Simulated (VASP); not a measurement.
Wanted: the native input for a VASP 6.6.1 run.

* Task: single point
* Functional: PBE0
* Potentials or basis: VASP PAW PBE potentials, release 64 (Te, Sn_d)
* Cutoff: 520 eV
* k mesh: 6 × 6 × 6
* Occupations: fermi-dirac, width 0.05 eV
* Spin: no spin polarisation
* Dipole correction: no
* Grid for exact exchange (PRECFOCK): Normal
* Further INCAR settings: ALGO = Normal; EDIFF = 1e-06; NBANDS = 17
* Share of exact exchange: 0.25

Crystal: SnTe.

```
CELL_PARAMETERS angstrom
0.00000 3.61115 3.61115
3.61115 0.00000 3.61115
3.61115 3.61115 0.00000
ATOMIC_POSITIONS crystal
Te 0.25000 0.25000 0.25000
Sn 0.00000 0.00000 0.00000
```

One way to write it, as run:

POSCAR

```
SnTe
1.0
    0.0000000000      3.6111460000      3.6111460000
    3.6111460000      0.0000000000      3.6111460000
    3.6111460000      3.6111460000      0.0000000000
Te Sn
1 1
Direct
    0.2500000000      0.2500000000      0.2500000000
    0.0000000000      0.0000000000      0.0000000000
```

INCAR.step1

```
PREC = Accurate
ENCUT = 520
EDIFF = 1E-5
ISMEAR = -1
SIGMA = 0.05
LREAL = F
LASPH = T
NELM = 80
ALGO = Normal
ISIF = 2
LWAVE = T
LCHARG = F
GGA = PE
NBANDS = 17
KPAR = 2
```

INCAR.step2

```
PREC = Accurate
ENCUT = 520
EDIFF = 1E-6
ISMEAR = -1
SIGMA = 0.05
LREAL = F
LASPH = T
NELM = 80
ALGO = Normal
ISIF = 2
LWAVE = F
LCHARG = F
GGA = PE
LHFCALC = T
AEXX = 0.25
PRECFOCK = Normal
ISTART = 1
NBANDS = 17
KPAR = 2
```

KPOINTS

```
Automatic mesh
0
Gamma
  6 6 6
```

Potentials or basis: VASP PAW PBE potentials, release 64 (Te, Sn_d).

The run is started by

```sh
$ cat potpaw_PBE.64/Te/POTCAR potpaw_PBE.64/Sn_d/POTCAR > POTCAR
$ cp INCAR.step1 INCAR
$ mpirun -np 2 vasp_std > vasp.out
$ cp INCAR.step2 INCAR
$ mpirun -np 2 vasp_std > vasp.out
```

Results of the run:

* Pressure: -0.6 GPa
* Band gap on the k mesh: 1.18 eV (least direct gap 1.79 eV)

Caveat: the PAW data sets were made with another functional, which shifts forces and pressure a little; spin-orbit coupling is left out, which moves the levels of the heavy elements.

Wall time 47 min on 2 MPI ranks on AMD EPYC 9R14 (Zen 4), on a shared host, peak memory 0.26 GiB a rank.
